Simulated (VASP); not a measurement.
# SiO2 in VASP: a series of runs

SiO2 is run at these levels: PBE; tasks: single point.

All numbers are computed with VASP 6.6.1; they aren't measurements. Logs are shortened: lines on timing, memory, paths and dates and some standing lists are left out, and cuts for length are marked.

**1. The cell of the first run**

The cell holds a slab with vacuum, 3 atoms: a = 2.495 Å, b = 2.495 Å, c = 28.129 Å, α = 90.00°, β = 90.00°, γ = 120.00°.

**2. Single point, PBE (strain -4.0%)**

File INCAR:

```
SYSTEM = SiO2
  ALGO = Normal
  DIPOL = 0.5 0.5 0.320
  EDIFF = 1E-7
  ENCUT = 520
  GGA = PE
  IDIPOL = 3
  ISIF = 2
  ISMEAR = -1
  LASPH = .TRUE.
  LCHARG = .TRUE.
  LDIPOL = .TRUE.
  LELF = .TRUE.
  LREAL = .FALSE.
  LVACPOTAV = .TRUE.
  LVHAR = .TRUE.
  LWAVE = .FALSE.
  NBANDS = 15
  NELM = 80
  PREC = Accurate
  SIGMA = 0.02
```

File KPOINTS:

```
k-points
0
G
  12 12 1
  0 0 0
```

File POSCAR:

```
SiO2
1.0
    2.4950114547      0.0000000000      0.0000000000
   -1.2475057273      2.1607433025      0.0000000000
    0.0000000000      0.0000000000     28.1290830376
Si O
1 2
Direct
    0.3333333333      0.6666666667      0.3199535508
    0.6666666667      0.3333333333      0.3579923214
    0.6666666667      0.3333333333      0.2819147803
```

Potentials or basis: VASP PAW PBE potentials, release 64 (Si, O).

Launch:

```console
cat potpaw_PBE.64/Si/POTCAR potpaw_PBE.64/O/POTCAR > POTCAR
mpirun -np 1 vasp_std > vasp.out
```

OUTCAR:

```text
SYSTEM = SiO2
   EDIFF = 1E-7
   ENCUT = 520
   GGA = PE
   ISIF = 2
   ISMEAR = -1
   LASPH = .TRUE.
   LREAL = .FALSE.
   NELM = 80
   PREC = Accurate

 ion  position               nearest neighbor table
   1  0.333  0.667  0.320-   3 1.79   3 1.79   3 1.79   2 1.79   2 1.79   2 1.79
   2  0.667  0.333  0.358-   1 1.79   1 1.79   1 1.79
   3  0.667  0.333  0.282-   1 1.79   1 1.79   1 1.79

  LATTYP: Found a hexagonal cell.
 ALAT       =     2.4950114547
 C/A-ratio  =    11.2741298180

  Lattice vectors:

 A1 = (   2.4950114547,   0.0000000000,   0.0000000000)
 A2 = (  -1.2475057273,   2.1607433025,   0.0000000000)
 A3 = (   0.0000000000,   0.0000000000,  28.1290830376)

Analysis of symmetry for initial positions (statically):
=====================================================================
 Subroutine PRICEL returns:
 Original cell was already a primitive cell.

 Routine SETGRP: Setting up the symmetry group for a
 hexagonal supercell.

 Subroutine GETGRP returns: Found 12 space group operations
 (whereof  6 operations were pure point group operations)
 out of a pool of 24 trial point group operations.

The static configuration has the point symmetry C_3v.
 The point group associated with its full space group is D_3h.

Analysis of symmetry for dynamics (positions and initial velocities):
=====================================================================
 Subroutine PRICEL returns:
 Original cell was already a primitive cell.

 Routine SETGRP: Setting up the symmetry group for a
 hexagonal supercell.

 Subroutine GETGRP returns: Found 12 space group operations
 (whereof  6 operations were pure point group operations)
 out of a pool of 24 trial point group operations.

The dynamic configuration has the point symmetry C_3v.
 The point group associated with its full space group is D_3h.

 Subroutine INISYM returns: Found 12 space group operations
 (whereof  6 operations are pure point group operations),
 and found     1 'primitive' translations

----------------------------------------------------------------------------------------

                                     Primitive cell

  volume of cell :     151.6461

  direct lattice vectors                    reciprocal lattice vectors
     2.495011455  0.000000000  0.000000000     0.400799763  0.231401851  0.000000000
    -1.247505727  2.160743302  0.000000000     0.000000000  0.462803702  0.000000000
     0.000000000  0.000000000 28.129083038     0.000000000  0.000000000  0.035550395

  length of vectors
     2.495011455  2.495011455 28.129083038     0.462803702  0.462803702  0.035550395

  position of ions in fractional coordinates (direct lattice)
     0.333333333  0.666666667  0.319953551
     0.666666667  0.333333333  0.357992321
     0.666666667  0.333333333  0.281914780

  ion indices of the primitive-cell ions
   primitive index   ion index
                 1           1
                 2           2
                 3           3

----------------------------------------------------------------------------------------

 KPOINTS: k-points

Automatic generation of k-mesh.
 Grid dimensions read from file:
 generate k-points for:   12   12    1

 Generating k-lattice:

  Cartesian coordinates                     Fractional coordinates (reciprocal lattice)
     0.033399980  0.019283488  0.000000000     0.083333333 -0.000000000  0.000000000
     0.000000000  0.038566975  0.000000000     0.000000000  0.083333333  0.000000000
     0.000000000  0.000000000  0.035550395     0.000000000  0.000000000  1.000000000

  Length of vectors
     0.038566975  0.038566975  0.035550395

  Shift w.r.t. Gamma in fractional coordinates (k-lattice)
     0.000000000  0.000000000  0.000000000

 Subroutine IBZKPT returns following result:
 ===========================================

 Found     19 irreducible k-points:

 Following reciprocal coordinates:
            Coordinates               Weight
  0.000000  0.000000  0.000000      1.000000
  0.083333  0.000000  0.000000      6.000000
  0.166667  0.000000  0.000000      6.000000
  0.250000  0.000000  0.000000      6.000000
  0.333333  0.000000  0.000000      6.000000
  0.416667  0.000000  0.000000      6.000000
[... 11 lines left out ...]
  0.333333  0.250000  0.000000     12.000000
  0.333333  0.333333  0.000000      2.000000
   k-points           NKPTS =     19   k-points in BZ     NKDIM =     19   number of bands    NBANDS=     15
   number of dos      NEDOS =    301   number of ions     NIONS =      3
   total plane-waves  NPLWV =  84000
   dimension x,y,z NGX =    20 NGY =   20 NGZ =  210
   dimension x,y,z NGXF=    40 NGYF=   40 NGZF=  420
   ions per type =               1   2
   NGX,Y,Z   is equivalent  to a cutoff of  13.33, 13.33, 12.41 a.u.
   NGXF,Y,Z  is equivalent  to a cutoff of  26.65, 26.65, 24.82 a.u.
 SYSTEM =  SiO2
   PREC   = accura    normal or accurate (medium, high low for compatibility)
   ISTART =      0    job   : 0-new  1-cont  2-samecut
   ICHARG =      2    charge: 1-file 2-atom 10-const
   ISPIN  =      1    spin polarized calculation?
   LNONCOLLINEAR =      F non collinear calculations
   LSORBIT =      F    spin-orbit coupling
   LASPH  =      T    aspherical Exc in radial PAW
   ENCUT  =  520.0 eV  38.22 Ry    6.18 a.u.   4.64  4.64 52.30*2*pi/ulx,y,z
   NELM   =     80;   NELMIN=  2; NELMDL= -5     # of ELM steps
   EDIFF  = 0.1E-06   stopping-criterion for ELM
   LREAL  =      F    real-space projection
   EDIFFG = 0.1E-05   stopping-criterion for IOM
   NSW    =      0    number of steps for IOM
   IBRION =     -1    ionic relax: 0-MD 1-quasi-New 2-CG
   NFREE  =      0    steps in history (QN), initial steepest desc. (CG)
   ISIF   =      2    stress and relaxation
   ISYM   =      2    0-nonsym 1-usesym 2-fastsym
   POTIM  = 0.5000    time-step for ionic-motion
   TEBEG  =    0.0;   TEEND  =   0.0 temperature during run
   PSTRESS=    0.0 pullay stress
   NELECT =      16.0000    total number of electrons
   NUPDOWN=      -1.0000    fix difference up-down
   EMIN   =  10.00;   EMAX   =-10.00  energy-range for DOS
   EFERMI =   0.00;   METHOD = LEGACY
   ISMEAR =    -1;   SIGMA  =   0.02  broadening in eV -4-tet -1-fermi 0-gaus
   EFERMI_NEDOS =   21; number of points for ismear=-14 and -15
   IALGO  =     38    algorithm
   IMIX   =      4    mixing-type and parameters
     AMIX     =   0.40;   BMIX     =  1.00
     AMIX_MAG =   1.60;   BMIX_MAG =  1.00
  volume/ion in A,a.u.               =      50.55       341.12
  Fermi-wavevector in a.u.,A,eV,Ry     =   0.773579  1.461851  8.142049  0.598424
  Thomas-Fermi vector in A             =   1.875453
   LORBIT       =      0    0 simple, 1 ext, 2 COOP (PROOUT), +10 PAW based schemes
   GGA     = PE    functional components
   LHFCALC =     F    Hartree Fock is set to
   AEXX    =    0.0000 exact exchange contribution
   IVDW    =     0    specifies the selected vdW correction
   LEPSILON=     F    determine dielectric tensor
   LRPA    =     F    only Hartree local field effects (RPA)
 non-spin polarized calculation
  energy-cutoff  :      520.00
  volume of cell :      151.65
 maximum number of plane-waves:      4125
 NGX is ok and might be reduce to    20
   NGX =  9   NGY =  9   NGZ =105

 dipolmoment           0.000000      0.000000     -0.000000 electrons x Angstroem

 number of electron      16.0000005 magnetization

 dipolmoment           0.000000      0.000000      0.000000 electrons x Angstroem

 Free energy of the ion-electron system (eV)
  ---------------------------------------------------
  ext. energy  EPLUGINS =         0.00000000
  ---------------------------------------------------
  free energy    TOTEN  =       -20.13086432 eV

  energy without entropy =      -20.13086432  energy(sigma->0) =      -20.13086432

 E-fermi :  -5.8623     XC(G=0):  -2.2645

 val. band max:       -6.3768671175   @ k =   0.3333   0.3333   0.0000
 cond. band min:      -2.2113787035   @ k =   0.5000   0.0000   0.0000
 fundamental gap:      4.1654884140
 Fermi energy:        -5.8622955376

 k-point     1 :       0.0000    0.0000    0.0000
  band No.  band energies     occupation
      1     -29.0946      2.00000
      2     -25.4998      2.00000
      3     -13.2776      2.00000
      4      -8.1481      2.00000
      5      -8.1481      2.00000
      6      -7.8411      2.00000
      7      -6.7326      2.00000
      8      -6.7326      2.00000
      9      -1.7728      0.00000
     10       2.1811      0.00000
     11       2.2180      0.00000
     12       2.5939      0.00000
     13       2.9201      0.00000
     14       3.4476      0.00000
     15       3.9333      0.00000

 k-point     2 :       0.0833    0.0000    0.0000
  band No.  band energies     occupation
      1     -28.9538      2.00000
      2     -25.3887      2.00000
      3     -13.1680      2.00000
      4      -8.9204      2.00000
      5      -8.2797      2.00000
      6      -7.7687      2.00000
      7      -7.2222      2.00000
      8      -6.8358      2.00000
      9      -1.3159      0.00000
     10       2.4033      0.00000
     11       2.4198      0.00000
     12       2.8126      0.00000
     13       3.1458      0.00000
     14       3.6592      0.00000
     15       4.1830      0.00000
[... 275 lines left out ...]
      3     -15.3519      2.00000
      4     -13.2195      2.00000
      5     -12.0208      2.00000
      6     -10.6015      2.00000
      7     -10.2667      2.00000
      8      -6.4235      2.00000
      9      -0.7338      0.00000
     10       2.9653      0.00000
     11       7.9396      0.00000
     12       9.0021      0.00000
     13       9.7334      0.00000
     14       9.9184      0.00000
     15      10.5896      0.00000

 k-point    19 :       0.3333    0.3333    0.0000
  band No.  band energies     occupation
      1     -25.8304      2.00000
      2     -23.0629      2.00000
      3     -14.6079      2.00000
      4     -14.4447      2.00000
      5     -11.6713      2.00000
      6     -10.9572      2.00000
      7     -10.5114      2.00000
      8      -6.3769      2.00000
      9      -0.6095      0.00000
     10       2.9060      0.00000
     11       8.7945      0.00000
     12       9.4008      0.00000
     13       9.8808      0.00000
     14      10.7054      0.00000
     15      11.4187      0.00000

------------------------ aborting loop because EDIFF is reached ----------------------------------------

 vacuum level on the upper side and lower side of the slab       (xc-potential included)        -0.093        -0.092

  FORCE on cell =-STRESS in cart. coord.  units (eV):
  Direction    XX          YY          ZZ          XY          YZ          ZX
  --------------------------------------------------------------------------------------
  -------------------------------------------------------------------------------------
  Total        6.9790328      6.9790328      1.7314026      0.0000000     -0.0000000      0.0000000
  in kB       73.7351431     73.7351431     18.2926807      0.0000000     -0.0000000      0.0000000
  external PRESSURE =      55.2543223 kB  Pullay stress =       0.0000000 kB

 VOLUME and BASIS-vectors are now :
 -----------------------------------------------------------------------------
  energy-cutoff  :      520.00
  volume of cell :      151.65
      direct lattice vectors                 reciprocal lattice vectors
     2.495011455  0.000000000  0.000000000     0.400799763  0.231401851  0.000000000
    -1.247505727  2.160743302  0.000000000     0.000000000  0.462803702  0.000000000
     0.000000000  0.000000000 28.129083038     0.000000000  0.000000000  0.035550395

 POSITION                                       TOTAL-FORCE (eV/Angst)
 -----------------------------------------------------------------------------------
     -0.00000      1.44050      9.00000        -0.000000     -0.000000     -0.000000
      1.24751      0.72025     10.07000         0.000000      0.000000      0.835730
      1.24751      0.72025      7.93000         0.000000      0.000000     -0.835730
 -----------------------------------------------------------------------------------
    total drift:                                0.000000     -0.000000     -0.000067

  FREE ENERGIE OF THE ION-ELECTRON SYSTEM (eV)
  ---------------------------------------------------
  free  energy   TOTEN  =       -20.1308643239 eV

  energy  without entropy=      -20.1308643239  energy(sigma->0) =      -20.13086432

 vacuum level on the upper side and lower side of the slab         2.481         2.481
```

Run time: 50 s. Hardware: 1 thread of Intel Xeon 6975P-C (Granite Rapids), shared host; peak memory 0.27 GiB.

What came out:

```
Free energy                            : -20.1309 eV
Largest force                          : 0.836 eV/Å
Band gap on the k mesh                 : 4.17 eV, indirect (least direct gap 4.33 eV)
Ionisation potential of the upper face : 8.86 eV
```

Forces in eV/Å, atoms in the order of the input:
```
Si   0.000  0.000  0.000
O    0.000  0.000  0.836
O    0.000  0.000 -0.836
```

Caveat: the cell differs from its parent crystal (strain -4.0%).

**3. Single point, PBE**

This run uses another cell than the first one, of 54.85 Å³/atom, 1.085 times its volume.

File INCAR:

```
SYSTEM = SiO2
  ALGO = Normal
  DIPOL = 0.5 0.5 0.320
  EDIFF = 1E-6
  ENCUT = 520
  GGA = PE
  IDIPOL = 3
  ISIF = 2
  ISMEAR = -1
  LASPH = .TRUE.
  LCHARG = .FALSE.
  LDIPOL = .TRUE.
  LREAL = .FALSE.
  LWAVE = .FALSE.
  NBANDS = 15
  NELM = 100
  PREC = Accurate
  SIGMA = 0.02
```

KPOINTS is that of step 2.

File POSCAR:

```
SiO2
1.0
    2.5989702653      0.0000000000      0.0000000000
   -1.2994851326      2.2507742734      0.0000000000
    0.0000000000      0.0000000000     28.1290830376
Si O
1 2
Direct
    0.3333333333      0.6666666667      0.3199535508
    0.6666666667      0.3333333333      0.3579923214
    0.6666666667      0.3333333333      0.2819147803
```

Potentials or basis: VASP PAW PBE potentials, release 64 (Si, O).

Launch:

```console
cat potpaw_PBE.64/Si/POTCAR potpaw_PBE.64/O/POTCAR > POTCAR
mpirun -np 1 vasp_std > vasp.out
```

OUTCAR:

```text
SYSTEM = SiO2
   EDIFF = 1E-6
   ENCUT = 520
   GGA = PE
   ISIF = 2
   ISMEAR = -1
   LASPH = .TRUE.
   LREAL = .FALSE.
   NELM = 100
   PREC = Accurate

 ion  position               nearest neighbor table
   1  0.333  0.667  0.320-   3 1.84   3 1.84   3 1.84   2 1.84   2 1.84   2 1.84
   2  0.667  0.333  0.358-   1 1.84   1 1.84   1 1.84
   3  0.667  0.333  0.282-   1 1.84   1 1.84   1 1.84

  LATTYP: Found a hexagonal cell.
 ALAT       =     2.5989702653
 C/A-ratio  =    10.8231646253

  Lattice vectors:

 A1 = (   2.5989702653,   0.0000000000,   0.0000000000)
 A2 = (  -1.2994851326,   2.2507742734,   0.0000000000)
 A3 = (   0.0000000000,   0.0000000000,  28.1290830376)

Analysis of symmetry for initial positions (statically):
=====================================================================
 Subroutine PRICEL returns:
 Original cell was already a primitive cell.

 Routine SETGRP: Setting up the symmetry group for a
 hexagonal supercell.

 Subroutine GETGRP returns: Found 12 space group operations
 (whereof  6 operations were pure point group operations)
 out of a pool of 24 trial point group operations.

The static configuration has the point symmetry C_3v.
 The point group associated with its full space group is D_3h.

Analysis of symmetry for dynamics (positions and initial velocities):
=====================================================================
 Subroutine PRICEL returns:
 Original cell was already a primitive cell.

 Routine SETGRP: Setting up the symmetry group for a
 hexagonal supercell.

 Subroutine GETGRP returns: Found 12 space group operations
 (whereof  6 operations were pure point group operations)
 out of a pool of 24 trial point group operations.

The dynamic configuration has the point symmetry C_3v.
 The point group associated with its full space group is D_3h.

 Subroutine INISYM returns: Found 12 space group operations
 (whereof  6 operations are pure point group operations),
[... 129 lines left out ...]

 dipolmoment           0.000000      0.000000     -0.000002 electrons x Angstroem

 number of electron      16.0000009 magnetization

 dipolmoment           0.000000      0.000000      0.000001 electrons x Angstroem

 Free energy of the ion-electron system (eV)
  ---------------------------------------------------
  ext. energy  EPLUGINS =         0.00000000
  ---------------------------------------------------
  free energy    TOTEN  =       -20.46656585 eV

  energy without entropy =      -20.46656585  energy(sigma->0) =      -20.46656585

 E-fermi :  -5.8344     XC(G=0):  -2.2102

 val. band max:       -6.3352223878   @ k =   0.3333   0.3333   0.0000
 cond. band min:      -2.8748600731   @ k =   0.0000   0.0000   0.0000
 fundamental gap:      3.4603623147
 Fermi energy:        -5.8343924502

 k-point     1 :       0.0000    0.0000    0.0000
  band No.  band energies     occupation
      1     -28.3676      2.00000
      2     -24.9726      2.00000
      3     -12.9210      2.00000
      4      -8.5368      2.00000
      5      -8.5368      2.00000
      6      -7.5338      2.00000
      7      -7.0731      2.00000
      8      -7.0731      2.00000
      9      -2.8749      0.00000
     10       1.8862      0.00000
     11       2.0547      0.00000
     12       2.4296      0.00000
     13       2.6440      0.00000
     14       3.1922      0.00000
[... 311 lines left out ...]
      2     -23.0131      2.00000
      3     -14.4317      2.00000
      4     -14.2220      2.00000
      5     -11.4434      2.00000
      6     -10.6385      2.00000
      7     -10.4830      2.00000
      8      -6.3352      2.00000
      9      -0.7316      0.00000
     10       1.7546      0.00000
     11       7.4021      0.00000
     12       7.6647      0.00000
     13       8.6478      0.00000
     14       9.6349      0.00000
     15      10.4305      0.00000

------------------------ aborting loop because EDIFF is reached ----------------------------------------

 vacuum level on the upper side and lower side of the slab       (xc-potential included)        -0.009        -0.009

  FORCE on cell =-STRESS in cart. coord.  units (eV):
  Direction    XX          YY          ZZ          XY          YZ          ZX
  --------------------------------------------------------------------------------------
  -------------------------------------------------------------------------------------
  Total        1.3035420      1.3035420      1.6064287      0.0000000      0.0000000      0.0000000
  in kB       12.6924883     12.6924883     15.6416735      0.0000000      0.0000000      0.0000000
  external PRESSURE =      13.6755500 kB  Pullay stress =       0.0000000 kB

 VOLUME and BASIS-vectors are now :
 -----------------------------------------------------------------------------
  energy-cutoff  :      520.00
  volume of cell :      164.55
      direct lattice vectors                 reciprocal lattice vectors
     2.598970265  0.000000000  0.000000000     0.384767773  0.222145777  0.000000000
    -1.299485133  2.250774273  0.000000000     0.000000000  0.444291554  0.000000000
     0.000000000  0.000000000 28.129083038     0.000000000  0.000000000  0.035550395

 POSITION                                       TOTAL-FORCE (eV/Angst)
 -----------------------------------------------------------------------------------
     -0.00000      1.50052      9.00000        -0.000000      0.000000      0.000000
      1.29949      0.75026     10.07000        -0.000000     -0.000000      0.776735
      1.29949      0.75026      7.93000         0.000000     -0.000000     -0.776735
 -----------------------------------------------------------------------------------
    total drift:                               -0.000001      0.000001     -0.000013

  FREE ENERGIE OF THE ION-ELECTRON SYSTEM (eV)
  ---------------------------------------------------
  free  energy   TOTEN  =       -20.4665658504 eV

  energy  without entropy=      -20.4665658504  energy(sigma->0) =      -20.46656585

 vacuum level on the upper side and lower side of the slab         2.334         2.334
```

It took 45 s on 1 thread of Intel Xeon 6975P-C (Granite Rapids), shared host; peak memory 0.28 GiB.

Results:

```
Free energy            : -20.4666 eV
Largest force          : 0.777 eV/Å
Band gap on the k mesh : 3.46 eV, indirect (least direct gap 4.12 eV)
```

Forces in eV/Å, atoms in the order of the input:
```
Si   0.000  0.000  0.000
O    0.000  0.000  0.777
O    0.000  0.000 -0.777
```

Levels at points of the mesh, in eV from the valence-band top:
| k point | band 4 | band 5 | band 6 | band 7 | band 8 | band 9 | band 10 | band 11 | band 12 | band 13 |
| --- | --- | --- | --- | --- | --- | --- | --- | --- | --- | --- |
| (0.00, 0.00, 0.00) | -2.20 | -2.20 | -1.20 | -0.74 | -0.74 | 3.46 | 8.22 | 8.39 | 8.76 | 8.98 |
| (0.50, 0.00, 0.00) | -6.11 | -4.46 | -3.71 | -1.90 | -0.13 | 3.99 | 6.93 | 11.57 | 13.12 | 14.74 |
